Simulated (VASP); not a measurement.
**CsLiCr2Te2S3: single point with PBE+D3(BJ)**

CsLiCr2Te2S3:

```
Cs Li Cr Te S
1.0
     3.60358    0.00000    0.00000
    -1.80179    3.12079    0.00000
     0.00000    0.00000   19.06651
Cs Li Cr Te S
1 1 2 2 3
Direct
  0.00000 0.00000 0.37399
  0.66667 0.33333 0.01607
  0.00000 0.00000 0.86637
  0.33333 0.66667 0.16833
  0.33333 0.66667 0.53891
  0.66667 0.33333 0.77276
  0.00000 0.00000 0.10030
  0.33333 0.66667 0.92920
  0.66667 0.33333 0.23408
```

```json
{
 "Program": "VASP 6.6.1",
 "Task": "single point",
 "Functional": "PBE",
 "Dispersion": "D3(BJ)",
 "Potentials or basis": "VASP PAW PBE potentials, release 64 (Cs_sv, Li_sv, Cr_pv, Te, S)",
 "Cutoff": "520 eV",
 "k mesh": "6 × 6 × 1",
 "Occupations": "fermi-dirac, width 0.05 eV",
 "Spin": "collinear spin, ferromagnetic start",
 "Starting moments": "[0.0, 0.0, 3.0, 3.0, 0.0, 0.0, 0.0, 0.0, 0.0] μB"
}
```

| Property | Result |
| --- | --- |
| Largest force | 2.037 eV/Å |
| Net moment | 5.66 μB per cell |
| Site moments | Cs +0.00; Li -0.00; Cr +2.80, +2.94; Te -0.01, -0.17; S -0.06, -0.08, -0.07 μB |
| Valence electrons inside the program's atomic spheres | Cs 6.61; Li 2.04; Cr 10.63, 10.57; Te 3.24, 3.37; S 3.75 |
| Dispersion energy per atom | -0.353 eV |

Forces in eV/Å, atoms in the order of the input:
```
Cs   0.000  0.000 -0.043
Li   0.000  0.000  1.610
Cr   0.000  0.000 -0.556
Cr   0.000  0.000 -0.033
Te   0.000  0.000  0.034
Te   0.000  0.000 -2.037
S    0.000  0.000  0.001
S    0.000  0.000  1.089
S    0.000  0.000 -0.065
```

Levels at points of the mesh, in eV from the Fermi level:
Spin up:
```tsv
k point	band 32	band 33	band 34	band 35	band 36	band 37	band 38	band 39	band 40	band 41
(0.00, 0.00, 0.00)	-1.13	-0.51	0.41	0.41	1.20	1.59	1.59	1.97	1.97	2.69
(0.50, 0.00, 0.00)	-1.38	-1.29	-1.07	-0.87	-0.84	0.39	0.74	1.19	1.37	1.69
(0.50, 0.50, 0.00)	-1.38	-1.29	-1.07	-0.87	-0.84	0.39	0.74	1.19	1.37	1.69
```
Spin down:
| k point | band 27 | band 28 | band 29 | band 30 | band 31 | band 32 | band 33 | band 34 |
| --- | --- | --- | --- | --- | --- | --- | --- | --- |
| (0.00, 0.00, 0.00) | -1.19 | 0.71 | 0.71 | 0.92 | 0.92 | 1.09 | 1.16 | 1.16 |
| (0.50, 0.00, 0.00) | -2.70 | -1.92 | -1.09 | -0.91 | 0.35 | 0.38 | 0.74 | 1.07 |
| (0.50, 0.50, 0.00) | -2.70 | -1.92 | -1.09 | -0.91 | 0.35 | 0.38 | 0.74 | 1.07 |

It took 7.4 min on 1 thread of Intel(R) Xeon(R) Platinum 8488C (Sapphire Rapids), with other jobs on the host, peak memory 0.56 GiB.

Caveat: three body term missing; spin-orbit coupling is left out, which moves the levels of the heavy elements; the run started ferromagnetic, and an antiferromagnetic order may lie lower in energy; forces of over 1 eV/Å act on the atoms, so gaps and moduli don't describe the material at rest. With open d or f shells a metallic result of PBE can be an artefact of self-interaction; +U or a hybrid may open a gap.
